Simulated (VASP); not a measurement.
# LiTaO3 (R3c) in VASP: single point with PBEsol

Aim: the single point of LiTaO3 with PBEsol.

Program: VASP 6.6.1. These are calculated values, not measurements. Logs are shortened: lines on timing, memory, paths and dates and some standing lists are left out, and cuts for length are marked.

### Step 1. The cell of the first run

The structure is trigonal, space group R3c (No. 161). Conventional cell: a = 5.154 Å, b = 5.154 Å, c = 13.783 Å, α = 90.00°, β = 90.00°, γ = 120.00°. Within 2.6 Å of Li (site symmetry 3) lie 3 O at 1.95 Å. Within 2.6 Å of Ta (site symmetry 3) lie 6 O at 1.98 to 1.99 Å. Within 2.6 Å of O (site symmetry 1) lie 1 Li at 1.95 Å and 2 Ta at 1.98 to 1.99 Å.

### Step 2. Single point, PBEsol (atoms moved along the polar distortion)

File INCAR:

```
SYSTEM = LiTaO3
ALGO = Normal ; EDIFF = 1E-6
ENCUT = 750 ; GGA = PS
GGA_COMPAT = .FALSE. ; ISIF = 2
ISMEAR = 0 ; LASPH = .TRUE.
LCHARG = .FALSE. ; LREAL = .FALSE.
LWAVE = .FALSE. ; NBANDS = 43
NELM = 120 ; PREC = Accurate
SIGMA = 0.01
```

File KPOINTS:

```
k-points
0
G
  6 6 6
  0 0 0
```

File POSCAR:

```
LiTaO3
1.0
    2.5769999997      1.4878316419      4.5943333305
   -2.5769999997      1.4878316419      4.5943333305
    0.0000000000     -2.9756632887      4.5943333289
Li Ta O
2 2 6
Direct
    0.7483439987      0.7483439987      0.7483439987
    0.2483439987      0.2483439987      0.2483439987
    1.0016372787      1.0016372787      1.0016372787
    0.5016372787      0.5016372787      0.5016372787
    0.2539895787      0.6302696047      0.8746595392
    0.6302696047      0.8746595392      0.2539895787
    0.8746595392      0.2539895787      0.6302696047
    0.3746595392      0.1302696047      0.7539895787
    0.7539895787      0.3746595392      0.1302696047
    0.1302696047      0.7539895787      0.3746595392
```

Potentials or basis: VASP PAW PBE potentials, release 64 (Li_sv, Ta_pv, O).

Command:

```
cat potpaw_PBE.64/Li_sv/POTCAR potpaw_PBE.64/Ta_pv/POTCAR potpaw_PBE.64/O/POTCAR > POTCAR
mpirun -np 1 vasp_std > vasp.out
```

OUTCAR:

```text
SYSTEM = LiTaO3
   EDIFF = 1E-6
   ENCUT = 750
   GGA = PS
   ISIF = 2
   ISMEAR = 0
   LASPH = .TRUE.
   LREAL = .FALSE.
   NELM = 120
   PREC = Accurate

 ion  position               nearest neighbor table
   1  0.748  0.748  0.748-   8 1.95   9 1.95  10 1.95
   2  0.248  0.248  0.248-   6 1.95   7 1.95   5 1.95
   3  0.002  0.002  0.002-   5 1.98   7 1.98   6 1.98   9 1.99  10 1.99   8 1.99
   4  0.502  0.502  0.502-  10 1.98   9 1.98   8 1.98   7 1.99   5 1.99   6 1.99
   5  0.254  0.630  0.875-   2 1.95   3 1.98   4 1.99
   6  0.630  0.875  0.254-   2 1.95   3 1.98   4 1.99
   7  0.875  0.254  0.630-   2 1.95   3 1.98   4 1.99
   8  0.375  0.130  0.754-   1 1.95   4 1.98   3 1.99
   9  0.754  0.375  0.130-   1 1.95   4 1.98   3 1.99
  10  0.130  0.754  0.375-   1 1.95   4 1.98   3 1.99

  LATTYP: Found a trigonal (rhomboedric) cell.
 ALAT       =     5.4737985663
 COS(alpha) =     0.5567168639

  Lattice vectors:

 A1 = (   2.5769999997,   1.4878316419,   4.5943333305)
 A2 = (  -2.5769999997,   1.4878316419,   4.5943333305)
 A3 = (   0.0000000000,  -2.9756632887,   4.5943333289)

Analysis of symmetry for initial positions (statically):
=====================================================================
 Subroutine PRICEL returns:
 Original cell was already a primitive cell.

 Routine SETGRP: Setting up the symmetry group for a
 trigonal (rhombohedral) supercell.

 Subroutine GETGRP returns: Found  6 space group operations
 (whereof  3 operations were pure point group operations)
 out of a pool of 12 trial point group operations.

The static configuration has the point symmetry C_3 .
 The point group associated with its full space group is C_3v.

Analysis of symmetry for dynamics (positions and initial velocities):
=====================================================================
 Subroutine PRICEL returns:
 Original cell was already a primitive cell.

 Routine SETGRP: Setting up the symmetry group for a
 trigonal (rhombohedral) supercell.

 Subroutine GETGRP returns: Found  6 space group operations
 (whereof  3 operations were pure point group operations)
 out of a pool of 12 trial point group operations.

The dynamic configuration has the point symmetry C_3 .
 The point group associated with its full space group is C_3v.

[... 120 lines left out ...]
   ISIF   =      2    stress and relaxation
   ISYM   =      2    0-nonsym 1-usesym 2-fastsym
   POTIM  = 0.5000    time-step for ionic-motion
   TEBEG  =    0.0;   TEEND  =   0.0 temperature during run
   PSTRESS=    0.0 pullay stress
   NELECT =      64.0000    total number of electrons
   NUPDOWN=      -1.0000    fix difference up-down
   EMIN   =  10.00;   EMAX   =-10.00  energy-range for DOS
   EFERMI =   0.00;   METHOD = LEGACY
   ISMEAR =     0;   SIGMA  =   0.01  broadening in eV -4-tet -1-fermi 0-gaus
   EFERMI_NEDOS =   21; number of points for ismear=-14 and -15
   IALGO  =     38    algorithm
   IMIX   =      4    mixing-type and parameters
     AMIX     =   0.40;   BMIX     =  1.00
     AMIX_MAG =   1.60;   BMIX_MAG =  1.00
  volume/ion in A,a.u.               =      10.57        71.32
  Fermi-wavevector in a.u.,A,eV,Ry     =   1.385014  2.617297 26.099564  1.918264
  Thomas-Fermi vector in A             =   2.509464
   LORBIT       =      0    0 simple, 1 ext, 2 COOP (PROOUT), +10 PAW based schemes
   GGA     = PS    functional components
   LHFCALC =     F    Hartree Fock is set to
   AEXX    =    0.0000 exact exchange contribution
   IVDW    =     0    specifies the selected vdW correction
   LEPSILON=     F    determine dielectric tensor
   LRPA    =     F    only Hartree local field effects (RPA)
 non-spin polarized calculation
 Gauss-broadening in eV      SIGMA  =   0.01
  energy-cutoff  :      750.00
  volume of cell :      105.69
 maximum number of plane-waves:      4958
 NGX is ok and might be reduce to    50
   NGX = 25   NGY = 25   NGZ = 25

 number of electron      63.9999995 magnetization

 Free energy of the ion-electron system (eV)
  ---------------------------------------------------
  ext. energy  EPLUGINS =         0.00000000
  ---------------------------------------------------
  free energy    TOTEN  =       -87.68001499 eV

  energy without entropy =      -87.68001499  energy(sigma->0) =      -87.68001499

 E-fermi :   1.8162     XC(G=0): -11.1025

 val. band max:        1.7308198495   @ k =  -0.1667   0.1667   0.0000
 cond. band min:       4.9750068856   @ k =   0.5000   0.5000   0.0000
 fundamental gap:      3.2441870361
 Fermi energy:         1.8161563999

 k-point     1 :       0.0000    0.0000    0.0000
  band No.  band energies     occupation
      1     -40.2818      2.00000
      2     -40.2794      2.00000
      3     -31.9811      2.00000
      4     -31.9811      2.00000
      5     -31.9546      2.00000
      6     -31.8636      2.00000
[... 1093 lines left out ...]
     42      11.7874      0.00000
     43      12.1310      0.00000

 [... further k-points ...]

------------------------ aborting loop because EDIFF is reached ----------------------------------------

  FORCE on cell =-STRESS in cart. coord.  units (eV):
  Direction    XX          YY          ZZ          XY          YZ          ZX
  --------------------------------------------------------------------------------------
  -------------------------------------------------------------------------------------
  Total        0.9107433      0.9107433     -0.6831481      0.0000000      0.0000000      0.0000000
  in kB       13.8058956     13.8058956    -10.3557962      0.0000000      0.0000000      0.0000000
  external PRESSURE =       5.7519983 kB  Pullay stress =       0.0000000 kB

 VOLUME and BASIS-vectors are now :
 -----------------------------------------------------------------------------
  energy-cutoff  :      750.00
  volume of cell :      105.69
      direct lattice vectors                 reciprocal lattice vectors
     2.577000000  1.487831642  4.594333330     0.194024059  0.112019843  0.072553145
    -2.577000000  1.487831642  4.594333330    -0.194024059  0.112019843  0.072553145
     0.000000000 -2.975663289  4.594333329     0.000000000 -0.224039685  0.072553145

 POSITION                                       TOTAL-FORCE (eV/Angst)
 -----------------------------------------------------------------------------------
      0.00000     -0.00000     10.31443         0.000000      0.000000     -0.041471
      0.00000     -0.00000      3.42293         0.000000      0.000000     -0.041471
      0.00000     -0.00000      0.02257         0.000000      0.000000     -0.023434
      0.00000     -0.00000      6.91407         0.000000      0.000000     -0.023434
     -0.96967     -1.28706      8.08106        -0.008053      0.012084      0.021635
     -0.62979      1.48329      8.08106         0.014492      0.000932      0.021635
      1.59947     -0.19623      8.08106        -0.006438     -0.013016      0.021635
      0.62979     -1.49237      5.78389        -0.014492      0.000932      0.021635
      0.97753      1.29160      5.78389         0.006438     -0.013016      0.021635
     -1.60733      0.20077      5.78389         0.008053      0.012084      0.021635
 -----------------------------------------------------------------------------------
    total drift:                               -0.000000      0.000000     -0.000345

  FREE ENERGIE OF THE ION-ELECTRON SYSTEM (eV)
  ---------------------------------------------------
  free  energy   TOTEN  =       -87.6800149890 eV

  energy  without entropy=      -87.6800149890  energy(sigma->0) =      -87.68001499
```

OSZICAR:

```text
N       E                     dE             d eps       ncg     rms          rms(c)
DAV:   1     0.686567017213E+03    0.68657E+03   -0.41795E+04  2752   0.204E+03
DAV:   2    -0.431046297717E+02   -0.72967E+03   -0.69471E+03  3311   0.513E+02
DAV:   3    -0.985644974188E+02   -0.55460E+02   -0.54991E+02  3478   0.136E+02
DAV:   4    -0.103118872241E+03   -0.45544E+01   -0.45383E+01  5144   0.230E+01
DAV:   5    -0.103246897979E+03   -0.12803E+00   -0.12799E+00  3405   0.407E+00    0.491E+01
DAV:   6    -0.880301615942E+02    0.15217E+02   -0.62814E+01  3256   0.448E+01    0.184E+01
DAV:   7    -0.878137492631E+02    0.21641E+00   -0.36920E+00  3384   0.980E+00    0.123E+01
DAV:   8    -0.877096777001E+02    0.10407E+00   -0.77060E-01  3413   0.568E+00    0.325E+00
DAV:   9    -0.876817428813E+02    0.27935E-01   -0.76190E-02  3310   0.173E+00    0.429E-01
DAV:  10    -0.876801604078E+02    0.15825E-02   -0.28804E-02  3917   0.899E-01    0.157E-01
DAV:  11    -0.876799645583E+02    0.19585E-03   -0.28783E-03  3328   0.280E-01    0.502E-02
DAV:  12    -0.876800180560E+02   -0.53498E-04   -0.17811E-04  4200   0.808E-02    0.259E-02
DAV:  13    -0.876800149870E+02    0.30690E-05   -0.30877E-05  3488   0.332E-02    0.508E-03
DAV:  14    -0.876800149890E+02   -0.19854E-08   -0.21911E-06  2821   0.101E-02
   1 F= -.87680015E+02 E0= -.87680015E+02  d E =-.370151E-35
```

Wall time 8.1 min (1 thread of Oxide Virtual Turin-like, shared host); peak memory 0.43 GiB.

What came out:

* Free energy: -87.6800 eV
* Pressure: 0.6 GPa
* Largest force: 0.041 eV/Å
* Band gap on the k mesh: 3.24 eV (least direct gap 3.31 eV)

Forces on the atoms (eV/Å):
```
Li   0.000  0.000 -0.041
Li   0.000  0.000 -0.041
Ta   0.000  0.000 -0.023
Ta   0.000  0.000 -0.023
O   -0.008  0.012  0.022
O    0.014  0.001  0.022
O   -0.006 -0.013  0.022
O   -0.014  0.001  0.022
O    0.006 -0.013  0.022
O    0.008  0.012  0.022
```

Stress tensor (GPa, compression positive):
```
 1.38  0.00  0.00
 0.00  1.38  0.00
 0.00  0.00 -1.04
```

Levels at points of the mesh, in eV from the valence-band top:
```csv
k point,band 30,band 31,band 32,band 33,band 34,band 35
"(0.00, 0.00, 0.00)",-0.14,-0.14,-0.03,3.28,3.28,3.47
"(0.50, 0.00, 0.00)",-0.30,-0.25,-0.25,4.88,4.88,4.99
"(0.50, 0.50, 0.00)",-0.40,-0.35,-0.31,3.24,4.26,4.74
"(0.50, 0.50, 0.50)",-0.29,-0.29,-0.29,5.02,5.02,5.31
```

Caveat: the cell differs from its parent crystal (atoms moved along the polar distortion); the PAW data sets were made with another functional, which shifts forces and pressure a little; spin-orbit coupling is left out, which moves the levels of the heavy elements.
